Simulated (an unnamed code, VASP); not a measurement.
# Two plane-wave programs on Y2Ge3

The input POSCAR:

```
Y2Ge3
1.0
    4.3924264328      0.0000000000      0.0000000000
   -2.1962132164      3.8039528751      0.0000000000
    0.0000000000      0.0000000000      7.1072950000
Y Ge
2 3
Direct
    0.0000000000      0.0000000000      0.2700710000
    0.0000000000      0.0000000000      0.7299290000
    0.6666666667      0.3333333333      0.0000000000
    0.6666666667      0.3333333333      0.5000000000
    0.3333333333      0.6666666667      0.0000000000
```

The input INCAR.step1:

```
SYSTEM = Y2Ge3
PREC     = Accurate       ! precision mode
ENCUT    = 520            ! plane-wave cutoff, eV
ISMEAR   = -1             ! smearing method
SIGMA    = 0.05           ! smearing width, eV
LREAL    = .False.        ! projectors in reciprocal space
LASPH    = .True.         ! aspherical terms in the spheres
NELM     = 150            ! most SCF steps
LMAXMIX  = 4              ! l up to which the mixer works
LDAU     = .True.         ! DFT+U
LDAUTYPE = 2            
LDAUL    = 2 -1           ! shell
LDAUU    = 2 0            ! U, eV
LDAUJ    = 0 0          
NBANDS   = 40             ! bands
GGA      = PE             ! functional
ALGO     = Normal         ! electronic algorithm
EDIFF    = 1E-4           ! SCF threshold, eV
LWAVE    = .True.         ! write WAVECAR
LCHARG   = .False.        ! write CHGCAR
```

File INCAR.step2:

```
SYSTEM = Y2Ge3
PREC     = Accurate       ! precision mode
ENCUT    = 520            ! plane-wave cutoff, eV
EDIFF    = 1E-6           ! SCF threshold, eV
ISMEAR   = -1             ! smearing method
SIGMA    = 0.05           ! smearing width, eV
LREAL    = .False.        ! projectors in reciprocal space
LASPH    = .True.         ! aspherical terms in the spheres
NELM     = 150            ! most SCF steps
ALGO     = Normal         ! electronic algorithm
ISIF     = 2              ! what is computed and relaxed
LWAVE    = .False.        ! write WAVECAR
LCHARG   = .False.        ! write CHGCAR
LMAXMIX  = 4              ! l up to which the mixer works
LDAU     = .True.         ! DFT+U
LDAUTYPE = 2            
LDAUL    = 2 -1           ! shell
LDAUU    = 2 0            ! U, eV
LDAUJ    = 0 0          
LDAUPRINT= 1            
METAGGA  = R2SCAN         ! meta-GGA
LMIXTAU  = .True.       
NBANDS   = 40             ! bands
ISTART   = 1
```

Contents of KPOINTS:

```
regular mesh
0
Gamma
  7 7 4
  0 0 0
```

input.yaml

```yaml
crystal:
  lattice:
    - [4.3924264328, 0.0, 0.0]
    - [-2.1962132164, 3.8039528751, 0.0]
    - [0.0, 0.0, 7.107295]
  atoms:
    - { symbol: "Y", position: [0.0, 0.0, 0.270071] }
    - { symbol: "Y", position: [0.0, 0.0, 0.729929] }
    - { symbol: Ge, position: [0.6666666667, 0.3333333333, 0.0] }
    - { symbol: Ge, position: [0.6666666667, 0.3333333333, 0.5] }
    - { symbol: Ge, position: [0.3333333333, 0.6666666667, 0.0] }
hamiltonian:
  xc: r2scan
  pseudopotentials: { kind: paw }
  hubbard: { sites: [{ species: "Y", l: d, u_eff: 2.0 }] }
kpoints:
  mp_grid: { grid: [7, 7, 4] }
scf:
  occupations: { method: fermi_dirac, width: 0.05 }
  n_extra_bands: 12
output:
  forces: true
  stress: true
  eigenvalues: true
  dos: { projected: true, de: 0.05, nscf_kmesh: { grid: [11, 11, 6] } }
```

Alike in both runs: functional r2SCAN; k mesh 7 × 7 × 4; occupations fermi-dirac, width 0.05 eV; no spin polarisation; Hubbard terms Y d U = 2.0 eV.

```csv
,VASP,unnamed code
version,VASP 6.6.1,unnamed code
potentials or method,"VASP PAW PBE potentials, release 64 (Y_sv, Ge_d)",unnamed-code PAW
plane-wave cutoff (eV),520,500
valence electrons in the cell,64,64
task,single point,projected density of states
```

The unnamed code gave:

* gap on the k mesh at the Fermi level (eV): none
* pressure (GPa): 2.1
* traceless stress, the component that is largest in VASP (GPa): 0.97
* rms of the force components (eV/Å): 0.028

Task: Estimate VASP's values.

Result: gap on the k mesh at the Fermi level (eV): none; pressure (GPa): 1.9; traceless stress, the component that is largest in VASP (GPa): 0.90; rms of the force components (eV/Å): 0.069.

VASP's potentials were made for PBE, not for r2SCAN. The programs project onto different local orbitals, so the same U acts differently, and such runs can settle in different states. Atom by atom the forces differ by 0.041 eV/Å (rms over components). A gap of «none» marks a metal or a gap that the smearing closes.

How long it took:

- unnamed code: 40 s of wall time on 2 threads of an Arm Neoverse V2, started by `dft run input.yaml --threads 2 --pin off --max-ram 5632MiB --backend cpu --events-out ev --progress --plain --runs-dir out`.

Each time is that of a single run on a shared host, so it is rough. A time includes anything else that the run computed. The unnamed code was a development build. These times show the scale of the cost.
